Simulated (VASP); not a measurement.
# TiAl3 (I4/mmm) in VASP: a series of runs

The runs below take TiAl3 through single point, with PBE.

All numbers are computed with VASP 6.6.1; they aren't measurements. Logs are shortened: lines on timing, memory, paths and dates and some standing lists are left out, and cuts for length are marked.

## (1) The cell of the first run

The structure is tetragonal, space group I4/mmm (No. 139). Conventional cell: a = 3.883 Å, b = 3.883 Å, c = 8.708 Å, α = 90.00°, β = 90.00°, γ = 90.00°. Within 3.6 Å of Ti (site symmetry 4/mmm) lie 12 Al at 2.75 to 2.92 Å. Al (site symmetry 4/mmm) has 4 Ti at 2.75 Å and 8 Al at 2.92 Å within 3.6 Å. Within 3.6 Å of Al (site symmetry -4m2) lie 8 Al at 2.75 to 2.92 Å and 4 Ti at 2.92 Å.

## (2) Single point, PBE

INCAR reads:

```
PREC     = Accurate       # precision mode
ENCUT    = 520            # plane-wave cutoff, eV
EDIFF    = 1E-7           # SCF threshold, eV
ISMEAR   = -1             # smearing method
SIGMA    = 0.1            # smearing width, eV
LREAL    = False          # projectors in reciprocal space
LASPH    = True           # aspherical terms in the spheres
NELM     = 60             # most SCF steps
ALGO     = Fast           # electronic algorithm
ISIF     = 2              # what is computed and relaxed
LWAVE    = False          # write WAVECAR
LCHARG   = True           # write CHGCAR
GGA      = PE             # functional
LELF     = True           # ELF
LVHAR    = True         
NBANDS   = 18             # bands
```

KPOINTS reads:

```
regular mesh
0
Gamma
  16 16 16
```

POSCAR reads:

```
TiAl3
1.0
   -1.9417110380      1.9417110380      4.3540947488
    1.9417110380     -1.9417110380      4.3540947488
    1.9417110380      1.9417110380     -4.3540947488
Ti Al
1 3
Direct
    0.0000000000      0.0000000000      0.0000000000
    0.5000000000      0.5000000000      0.0000000000
    0.7500000000      0.2500000000      0.5000000000
    0.2500000000      0.7500000000      0.5000000000
```

Potentials or basis: VASP PAW PBE potentials, release 64 (Ti_sv, Al).

The run is started by

```console
$ cat potpaw_PBE.64/Ti_sv/POTCAR potpaw_PBE.64/Al/POTCAR > POTCAR
$ mpirun -np 1 vasp_std > vasp.out
```

OUTCAR:

```text
PREC = Accurate
   ENCUT = 520
   EDIFF = 1E-7
   ISMEAR = -1
   LREAL = False
   LASPH = True
   NELM = 60
   ISIF = 2
   GGA = PE

 ion  position               nearest neighbor table
   1  0.000  0.000  0.000-   2 2.75   2 2.75   2 2.75   2 2.75   4 2.92   3 2.92   4 2.92   4 2.92
                             3 2.92   3 2.92   4 2.92   3 2.92
   2  0.500  0.500  0.000-   1 2.75   1 2.75   1 2.75   1 2.75   4 2.92   3 2.92   4 2.92   3 2.92
                             4 2.92   4 2.92   3 2.92   3 2.92
   3  0.750  0.250  0.500-   4 2.75   4 2.75   4 2.75   4 2.75   2 2.92   1 2.92   2 2.92   1 2.92
                             2 2.92   2 2.92   1 2.92   1 2.92
   4  0.250  0.750  0.500-   3 2.75   3 2.75   3 2.75   3 2.75   2 2.92   1 2.92   2 2.92   2 2.92
                             1 2.92   1 2.92   2 2.92   1 2.92

  LATTYP: Found a body centered tetragonal cell.
 ALAT       =     3.8834220760
 C/A-ratio  =     2.2424009874

  Lattice vectors:

 A1 = (  -1.9417110380,   1.9417110380,   4.3540947488)
 A2 = (   1.9417110380,  -1.9417110380,   4.3540947488)
 A3 = (   1.9417110380,   1.9417110380,  -4.3540947488)

Analysis of symmetry for initial positions (statically):
=====================================================================
 Subroutine PRICEL returns:
 Original cell was already a primitive cell.

 Routine SETGRP: Setting up the symmetry group for a
 body centered tetragonal supercell.

 Subroutine GETGRP returns: Found 16 space group operations
 (whereof 16 operations were pure point group operations)
 out of a pool of 16 trial point group operations.

The static configuration has the point symmetry D_4h.

Analysis of symmetry for dynamics (positions and initial velocities):
=====================================================================
 Subroutine PRICEL returns:
 Original cell was already a primitive cell.

 Routine SETGRP: Setting up the symmetry group for a
 body centered tetragonal supercell.

 Subroutine GETGRP returns: Found 16 space group operations
 (whereof 16 operations were pure point group operations)
 out of a pool of 16 trial point group operations.

The dynamic configuration has the point symmetry D_4h.

 Subroutine INISYM returns: Found 16 space group operations
 (whereof 16 operations are pure point group operations),
 and found     1 'primitive' translations

----------------------------------------------------------------------------------------

                                     Primitive cell

  volume of cell :      65.6640

  direct lattice vectors                    reciprocal lattice vectors
    -1.941711038  1.941711038  4.354094749     0.000000000  0.257504845  0.114834433
     1.941711038 -1.941711038  4.354094749     0.257504845  0.000000000  0.114834433
     1.941711038  1.941711038 -4.354094749     0.257504845  0.257504845  0.000000000

  length of vectors
     5.147681477  5.147681477  5.147681477     0.281949804  0.281949804  0.364166844

  position of ions in fractional coordinates (direct lattice)
     0.000000000  0.000000000  0.000000000
     0.500000000  0.500000000  0.000000000
     0.750000000  0.250000000  0.500000000
     0.250000000  0.750000000  0.500000000

  ion indices of the primitive-cell ions
   primitive index   ion index
                 1           1
                 2           2
                 3           3
                 4           4

----------------------------------------------------------------------------------------

 KPOINTS: regular mesh

Automatic generation of k-mesh.
 Grid dimensions read from file:
 generate k-points for:   16   16   16

 Generating k-lattice:

  Cartesian coordinates                     Fractional coordinates (reciprocal lattice)
     0.000000000  0.016094053  0.007177152     0.062500000  0.000000000 -0.000000000
     0.016094053  0.000000000  0.007177152     0.000000000  0.062500000 -0.000000000
     0.016094053  0.016094053  0.000000000     0.000000000  0.000000000  0.062500000

  Length of vectors
     0.017621863  0.017621863  0.022760428

  Shift w.r.t. Gamma in fractional coordinates (k-lattice)
     0.000000000  0.000000000  0.000000000

 Subroutine IBZKPT returns following result:
 ===========================================

 Found    349 irreducible k-points:

 Following reciprocal coordinates:
            Coordinates               Weight
  0.000000  0.000000  0.000000      1.000000
  0.062500  0.000000 -0.000000      8.000000
  0.125000  0.000000 -0.000000      8.000000
  0.187500  0.000000  0.000000      8.000000
  0.250000  0.000000 -0.000000      8.000000
  0.312500  0.000000 -0.000000      8.000000
[... 16 lines left out ...]
 -0.125000  0.062500  0.000000     16.000000
 -0.062500  0.062500  0.000000      4.000000
 [... further k-points ...]
   k-points           NKPTS =    349   k-points in BZ     NKDIM =    349   number of bands    NBANDS=     18
   number of dos      NEDOS =    301   number of ions     NIONS =      4
   total plane-waves  NPLWV =  64000
   dimension x,y,z NGX =    40 NGY =   40 NGZ =   40
   dimension x,y,z NGXF=    80 NGYF=   80 NGZF=   80
   ions per type =               1   3
   NGX,Y,Z   is equivalent  to a cutoff of  12.92, 12.92, 12.92 a.u.
   NGXF,Y,Z  is equivalent  to a cutoff of  25.84, 25.84, 25.84 a.u.
 SYSTEM =  unknown system
   PREC   = accura    normal or accurate (medium, high low for compatibility)
   ISTART =      0    job   : 0-new  1-cont  2-samecut
   ICHARG =      2    charge: 1-file 2-atom 10-const
   ISPIN  =      1    spin polarized calculation?
   LNONCOLLINEAR =      F non collinear calculations
   LSORBIT =      F    spin-orbit coupling
   LASPH  =      T    aspherical Exc in radial PAW
   ENCUT  =  520.0 eV  38.22 Ry    6.18 a.u.   9.57  9.57  9.57*2*pi/ulx,y,z
   NELM   =     60;   NELMIN=  2; NELMDL= -5     # of ELM steps
   EDIFF  = 0.1E-06   stopping-criterion for ELM
   LREAL  =      F    real-space projection
   EDIFFG = 0.1E-05   stopping-criterion for IOM
   NSW    =      0    number of steps for IOM
   IBRION =     -1    ionic relax: 0-MD 1-quasi-New 2-CG
   NFREE  =      0    steps in history (QN), initial steepest desc. (CG)
   ISIF   =      2    stress and relaxation
   ISYM   =      2    0-nonsym 1-usesym 2-fastsym
   POTIM  = 0.5000    time-step for ionic-motion
   TEBEG  =    0.0;   TEEND  =   0.0 temperature during run
   PSTRESS=    0.0 pullay stress
   NELECT =      21.0000    total number of electrons
   NUPDOWN=      -1.0000    fix difference up-down
   EMIN   =  10.00;   EMAX   =-10.00  energy-range for DOS
   EFERMI =   0.00;   METHOD = LEGACY
   ISMEAR =    -1;   SIGMA  =   0.10  broadening in eV -4-tet -1-fermi 0-gaus
   EFERMI_NEDOS =   21; number of points for ismear=-14 and -15
   IALGO  =     68    algorithm
   IMIX   =      4    mixing-type and parameters
     AMIX     =   0.40;   BMIX     =  1.00
     AMIX_MAG =   1.60;   BMIX_MAG =  1.00
  volume/ion in A,a.u.               =      16.42       110.78
  Fermi-wavevector in a.u.,A,eV,Ry     =   1.119538  2.115620 17.053076  1.253366
  Thomas-Fermi vector in A             =   2.256178
   LORBIT       =      0    0 simple, 1 ext, 2 COOP (PROOUT), +10 PAW based schemes
   GGA     = PE    functional components
   LHFCALC =     F    Hartree Fock is set to
   AEXX    =    0.0000 exact exchange contribution
   IVDW    =     0    specifies the selected vdW correction
   LEPSILON=     F    determine dielectric tensor
   LRPA    =     F    only Hartree local field effects (RPA)
 non-spin polarized calculation
 RMM-DIIS sequential band-by-band and
  energy-cutoff  :      520.00
  volume of cell :       65.66
 maximum number of plane-waves:      1786
   NGX = 19   NGY = 19   NGZ = 19

 number of electron      21.0000001 magnetization

 Free energy of the ion-electron system (eV)
  ---------------------------------------------------
  ext. energy  EPLUGINS =         0.00000000
  ---------------------------------------------------
  free energy    TOTEN  =       -20.67275104 eV

  energy without entropy =      -20.61220430  energy(sigma->0) =      -20.64247767

 E-fermi :   7.8964     XC(G=0): -10.6001

 val. band max:        7.8921484182   @ k =  -0.1250   0.3750   0.0625
 cond. band min:       7.8975924179   @ k =  -0.3750   0.4375   0.1875
 fundamental gap:      0.0054439996
 Fermi energy:         7.8964016990

 k-point     1 :       0.0000    0.0000    0.0000
  band No.  band energies     occupation
      1     -48.6979      2.00000
      2     -25.0033      2.00000
      3     -25.0033      2.00000
      4     -24.9262      2.00000
      5      -1.9958      2.00000
      6       5.0447      2.00000
[... 10 lines left out ...]
     17      11.4869      0.00000
     18      11.4870      0.00000

 k-point     2 :       0.0625    0.0000   -0.0000
  band No.  band energies     occupation
      1     -48.6978      2.00000
      2     -25.0042      2.00000
      3     -25.0033      2.00000
      4     -24.9262      2.00000
      5      -1.9486      2.00000
      6       4.7979      2.00000
[... 10 lines left out ...]
     17      11.5019      0.00000
     18      11.7933      0.00000

 k-point     3 :       0.1250    0.0000   -0.0000
  band No.  band energies     occupation
      1     -48.6977      2.00000
      2     -25.0066      2.00000
      3     -25.0031      2.00000
      4     -24.9261      2.00000
      5      -1.8075      2.00000
      6       4.4774      2.00000
[... 10 lines left out ...]
     17      11.5678      0.00000
     18      12.5136      0.00000

 k-point     4 :       0.1875    0.0000    0.0000
  band No.  band energies     occupation
      1     -48.6976      2.00000
      2     -25.0103      2.00000
      3     -25.0029      2.00000
      4     -24.9259      2.00000
      5      -1.5741      2.00000
      6       4.1378      2.00000
[... 375 lines left out ...]
      4     -24.9258      2.00000
      5      -1.5732      2.00000
      6       4.4492      2.00000
[... 10 lines left out ...]
     17      11.8717      0.00000
     18      13.2387      0.00000

 k-point    23 :      -0.1250    0.0625    0.0000
  band No.  band energies     occupation
      1     -48.6977      2.00000
      2     -25.0066      2.00000
      3     -25.0040      2.00000
      4     -24.9260      2.00000
      5      -1.7914      2.00000
      6       4.8443      2.00000
[... 10 lines left out ...]
     17      11.7317      0.00000
     18      12.5378      0.00000

 k-point    24 :      -0.0625    0.0625    0.0000
  band No.  band energies     occupation
      1     -48.6978      2.00000
      2     -25.0042      2.00000
      3     -25.0041      2.00000
      4     -24.9261      2.00000
      5      -1.9170      2.00000
      6       5.1110      2.00000
[... 10 lines left out ...]
     17      11.6249      0.00000
     18      11.9100      0.00000

 [... further k-points ...]
[... 5 lines left out ...]
  --------------------------------------------------------------------------------------
  -------------------------------------------------------------------------------------
  Total       -1.1715953     -1.1715953     -1.2408110      0.0000000      0.0000000      0.0000000
  in kB      -28.5865101    -28.5865101    -30.2753496      0.0000000      0.0000000      0.0000000
  external PRESSURE =     -29.1494566 kB  Pullay stress =       0.0000000 kB

 VOLUME and BASIS-vectors are now :
 -----------------------------------------------------------------------------
  energy-cutoff  :      520.00
  volume of cell :       65.66
      direct lattice vectors                 reciprocal lattice vectors
    -1.941711038  1.941711038  4.354094749     0.000000000  0.257504845  0.114834433
     1.941711038 -1.941711038  4.354094749     0.257504845  0.000000000  0.114834433
     1.941711038  1.941711038 -4.354094749     0.257504845  0.257504845  0.000000000

 POSITION                                       TOTAL-FORCE (eV/Angst)
 -----------------------------------------------------------------------------------
      0.00000      0.00000      0.00000         0.000000      0.000000      0.000000
      0.00000      0.00000      4.35409         0.000000      0.000000      0.000000
      0.00000      1.94171      2.17705        -0.000000     -0.000000     -0.000000
      1.94171      0.00000      2.17705         0.000000      0.000000      0.000000
 -----------------------------------------------------------------------------------
    total drift:                               -0.000000     -0.000000     -0.000000

  FREE ENERGIE OF THE ION-ELECTRON SYSTEM (eV)
  ---------------------------------------------------
  free  energy   TOTEN  =       -20.6727510420 eV

  energy  without entropy=      -20.6122042972  energy(sigma->0) =      -20.64247767
```

Run time: 16 min. Hardware: 1 thread of Intel Xeon 6975P-C (Granite Rapids), shared host; peak memory 0.54 GiB.

Results:

* Free energy: -20.6728 eV
* Pressure: -2.9 GPa
* Band gap on the k mesh: zero (an odd number of electrons rules out a gap without spin polarisation)

Stress tensor (GPa, compression positive):
```
-2.86  0.00  0.00
 0.00 -2.86  0.00
 0.00  0.00 -3.03
```

## (3) Single point, PBE (16.89 Å³/atom)

This run uses another cell than the first one, of 16.89 Å³/atom.

INCAR reads:

```
SYSTEM = TiAl3
PREC = Accurate ; ENCUT = 520
EDIFF = 1E-7 ; ISMEAR = 0
SIGMA = 0.1 ; LREAL = .False.
LASPH = .True. ; NELM = 80
ALGO = Fast ; ISIF = 2
LWAVE = .False. ; LCHARG = .False.
GGA = PE ; NBANDS = 18
```

KPOINTS reads:

```
Automatic mesh
0
Gamma
  16 16 16
  0 0 0
```

POSCAR reads:

```
TiAl3
1.0
   -1.9591330949      1.9591330949      4.4015722268
    1.9591330949     -1.9591330949      4.4015722268
    1.9591330949      1.9591330949     -4.4015722268
Ti Al
1 3
Direct
    0.0000000000      0.0000000000      0.0000000000
    0.5000000000      0.5000000000      0.0000000000
    0.7500000000      0.2500000000      0.5000000000
    0.2500000000      0.7500000000      0.5000000000
```

Potentials or basis: VASP PAW PBE potentials, release 64 (Ti_sv, Al).

The run is started by

```console
$ cat potpaw_PBE.64/Ti_sv/POTCAR potpaw_PBE.64/Al/POTCAR > POTCAR
$ mpirun -np 1 vasp_std > vasp.out
```

Run time: 15 min. Hardware: 1 thread of Intel Xeon 6975P-C (Granite Rapids), shared host; peak memory 0.56 GiB.

The run converged. Its results:

```yaml
Free_energy: -20.5968 eV
Pressure: -5.5 GPa
Band_gap_on_the_k_mesh: zero (an odd number of electrons rules out a gap without spin polarisation)
```

Levels at points of the mesh, in eV from the Fermi level:
| k point | band 8 | band 9 | band 10 | band 11 | band 12 | band 13 | band 14 | band 15 |
| --- | --- | --- | --- | --- | --- | --- | --- | --- |
| (0.00, 0.00, 0.00) | -1.26 | -1.15 | -1.15 | 0.77 | 1.61 | 1.61 | 1.99 | 2.23 |
| (0.50, 0.00, 0.00) | -2.98 | -1.00 | -0.23 | 0.47 | 1.64 | 1.98 | 2.49 | 3.01 |
| (0.50, 0.50, 0.00) | -3.58 | -2.63 | -2.17 | -0.92 | 1.59 | 1.77 | 2.55 | 2.58 |
| (0.50, 0.50, 0.50) | -0.93 | -0.93 | -0.21 | 0.67 | 0.67 | 0.86 | 2.93 | 4.13 |

Caveat: the cell stands under tension.

## (4) Single point, PBE (17.53 Å³/atom)

This run uses another cell than the first one, of 17.53 Å³/atom.

INCAR reads:

```
ALGO     = Fast           # electronic algorithm
EDIFF    = 1E-6           # SCF threshold, eV
ENCUT    = 520            # plane-wave cutoff, eV
GGA      = PE             # functional
ISIF     = 2              # what is computed and relaxed
ISMEAR   = 0              # smearing method
LASPH    = True           # aspherical terms in the spheres
LCHARG   = False          # write CHGCAR
LREAL    = False          # projectors in reciprocal space
LWAVE    = False          # write WAVECAR
NBANDS   = 18             # bands
NELM     = 100            # most SCF steps
PREC     = Accurate       # precision mode
SIGMA    = 0.1            # smearing width, eV
```

KPOINTS reads:

```
k-points
0
Gamma
  16 16 16
```

POSCAR reads:

```
TiAl3
1.0
   -1.9817955068      1.9817955068      4.4638013157
    1.9817955068     -1.9817955068      4.4638013157
    1.9817955068      1.9817955068     -4.4638013157
Ti Al
1 3
Direct
    0.0000000000      0.0000000000      0.0000000000
    0.5000000000      0.5000000000      0.0000000000
    0.7500000000      0.2500000000      0.5000000000
    0.2500000000      0.7500000000      0.5000000000
```

The run is started by

```console
$ cat potpaw_PBE.64/Ti_sv/POTCAR potpaw_PBE.64/Al/POTCAR > POTCAR
$ mpirun -np 1 vasp_std > vasp.out
```

Run time: 13 min. Hardware: 1 thread of Intel Xeon 6975P-C (Granite Rapids), shared host; peak memory 0.57 GiB.

It converged, with:

```yaml
Free_energy: -20.4866 eV
Pressure: -8.3 GPa
Band_gap_on_the_k_mesh: zero (an odd number of electrons rules out a gap without spin polarisation)
```

Stress tensor (GPa, compression positive):
```
-8.28  0.00  0.00
 0.00 -8.28  0.00
 0.00  0.00 -8.41
```

Levels at points of the mesh, in eV from the Fermi level:
```csv
k point,band 8,band 9,band 10,band 11,band 12,band 13,band 14,band 15
"(0.00, 0.00, 0.00)",-1.19,-1.10,-1.10,0.74,1.56,1.56,1.78,2.23
"(0.50, 0.00, 0.00)",-2.98,-0.96,-0.22,0.46,1.56,1.95,2.38,2.93
"(0.50, 0.50, 0.00)",-3.48,-2.58,-2.15,-0.88,1.51,1.68,2.46,2.49
"(0.50, 0.50, 0.50)",-0.91,-0.91,-0.19,0.65,0.65,0.83,2.86,3.84
```

Caveat: the cell stands under tension.

## (5) Overview

```csv
cell,smearing,further INCAR settings,gap on the mesh (eV),pressure (GPa)
"a = 5.148 Å, angles 135.7, 135.7, 64.5°, 4 atoms",fermi-dirac 0.1 eV,ALGO = Fast; EDIFF = 1e-07; NBANDS = 18,none,-2.9
"a = 5.201 Å, angles 135.7, 135.7, 64.4°, 4 atoms",gaussian 0.1 eV,ALGO = Fast; EDIFF = 1e-07; NBANDS = 18,none,-5.5
"a = 5.271 Å, angles 135.8, 135.8, 64.2°, 4 atoms",gaussian 0.1 eV,ALGO = Fast; EDIFF = 1e-06; NBANDS = 18,none,-8.3
```

Alike in all rows: task single point; level PBE; potentials or basis VASP PAW PBE potentials, release 64 (Ti_sv, Al); no spin polarisation; k mesh 16 × 16 × 16; cutoff (eV) 520.

Caveats: the cell stands under tension (at least some runs).

Total energies depend on the potentials used, so only differences within one code and one set of settings carry meaning.
